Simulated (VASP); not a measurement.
Runs of VASP 6.6.1 on Ir. The structure is that of space group P6_3/mmc (No. 194), or close to it. The cells are those of the table. This isn't the form of Ir at room conditions, which is fcc.

```csv
potentials or basis,fixed moment (μB),cell,cutoff (eV),pressure (GPa),moment (μB)
"VASP PAW LDA potentials, release 64 (Ir)",1.4,"a = 2.532, b = 2.532, c = 4.106 Å, angles 90.0, 90.0, 120.0°, 2 atoms",520,(a),1.40
"VASP PAW LDA potentials, release 64 (Ir)",0.6,"a = 2.532, b = 2.532, c = 4.106 Å, angles 90.0, 90.0, 120.0°, 2 atoms",520,137.9,0.60
"VASP PAW LDA potentials, release 64 (Ir_sv_GW)",1.2,"a = 2.705, b = 2.705, c = 4.386 Å, angles 90.0, 90.0, 120.0°, 2 atoms",560,2.9,1.20
"VASP PAW LDA potentials, release 64 (Ir_sv_GW)",0.8,"a = 2.705, b = 2.705, c = 4.386 Å, angles 90.0, 90.0, 120.0°, 2 atoms",560,1.1,0.80
"VASP PAW LDA potentials, release 64 (Ir_sv_GW)",1.6,"a = 2.705, b = 2.705, c = 4.386 Å, angles 90.0, 90.0, 120.0°, 2 atoms",560,5.4,1.60
"VASP PAW LDA potentials, release 64 (Ir)",1.2,"a = 2.532, b = 2.532, c = 4.106 Å, angles 90.0, 90.0, 120.0°, 2 atoms",520,(b),1.20
"VASP PAW LDA potentials, release 64 (Ir)",0.4,"a = 2.532, b = 2.532, c = 4.106 Å, angles 90.0, 90.0, 120.0°, 2 atoms",520,137.1,0.40
```

Alike in all rows: task single point; level LDA; spin collinear; k mesh 21 × 21 × 12; smearing gaussian 0.15 eV.

Question: Estimate the missing entries.

Answer: (a) 143.6; (b) 141.8.

Caveats: the total moment is fixed, so each spin has its own Fermi level and the state may be an excited one; the cell stands under pressure (at least some runs).

The runs don't all hold the same shells in valence.

Run times: 7 timed runs behind this (LDA single point; inputs of 2 atoms) needed 3.3 to 9.2 min of wall time each (median 4.9 min), on one MPI rank of various AMD EPYC and Intel Xeon processors. Launch command: `mpirun -np 1 vasp_std > vasp.out`. The hosts were shared with other jobs, which can slow a run.
